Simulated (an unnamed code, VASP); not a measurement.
PbI2 in VASP and in the unnamed code

```
Pb I
1.0
     4.55500    0.00000    0.00000
    -2.27750    3.94475    0.00000
     0.00000    0.00000    6.97700
Pb I
1 2
Direct
  0.00000 0.00000 0.00000
  0.33333 0.66667 0.26500
  0.67300 0.34601 0.73500
```

Alike in both runs: task single point; functional LDA; k mesh 6 × 6 × 4; no spin polarisation.

```csv
,VASP,unnamed code
version,VASP 6.6.1,unnamed code
potentials or method,"VASP PAW LDA potentials, release 64 (Pb_d, I), cutoff 500 eV","plane waves, PAW"
occupations,"gaussian, width 0.01 eV",fixed
valence electrons in the cell,28,48
```

```csv
,VASP,unnamed code,unnamed code less VASP
rms of the force components (eV/Å),0.045,0.048,+0.0033
```

LDA's correlation is that of Perdew and Zunger in VASP and of Perdew and Wang (1992) in the unnamed code. Atom by atom the forces differ by 0.006 eV/Å (rms over components). VASP's potentials hold 28 valence electrons a cell and the unnamed code's 48, so a difference there can come from the potentials and not from the codes.

Spin-orbit coupling is off throughout.
